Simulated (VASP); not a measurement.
Crystal: MgS.

```
Mg S
1.0
     4.02866    0.00000    0.00000
    -2.01433    3.48893    0.00000
     0.00000    0.00000    6.45422
Mg S
2 2
Direct
  0.66667 0.33333 0.49712
  0.33333 0.66667 0.99712
  0.33333 0.66667 0.37788
  0.66667 0.33333 0.87788
```

Base run:

```yaml
Program: VASP 6.6.1
Functional: r2SCAN
Potentials_or_basis: VASP PAW PBE potentials, release 64 (Mg, S)
Cutoff: 520 eV
k_mesh: 12 × 12 × 4
Occupations: gaussian, width 0.01 eV
Spin: no spin polarisation
```

Its results: band gap on the k mesh 4.13 eV; pressure -0.3 GPa; largest force 0.003 eV/Å.

The run is repeated on the same cell with these changes: functional from r2SCAN to PBE; occupations from gaussian, width 0.01 eV to fermi-dirac, width 0.02 eV. What comes out?

Band gap on the k mesh 3.46 eV; pressure 0.9 GPa; largest force 0.003 eV/Å.

Caveats: the PAW data sets were made with another functional, which shifts forces and pressure a little (at least some runs).

A k mesh can miss the band edges.

Wall time of the runs with 4 atoms in the input: PBE single point, 47 s; r2SCAN single point, 3.1 min. They ran on one MPI rank of Intel Xeon Platinum 8488C (Sapphire Rapids). The times give a sense of scale, and aren't a controlled comparison. The hosts were shared with other jobs.
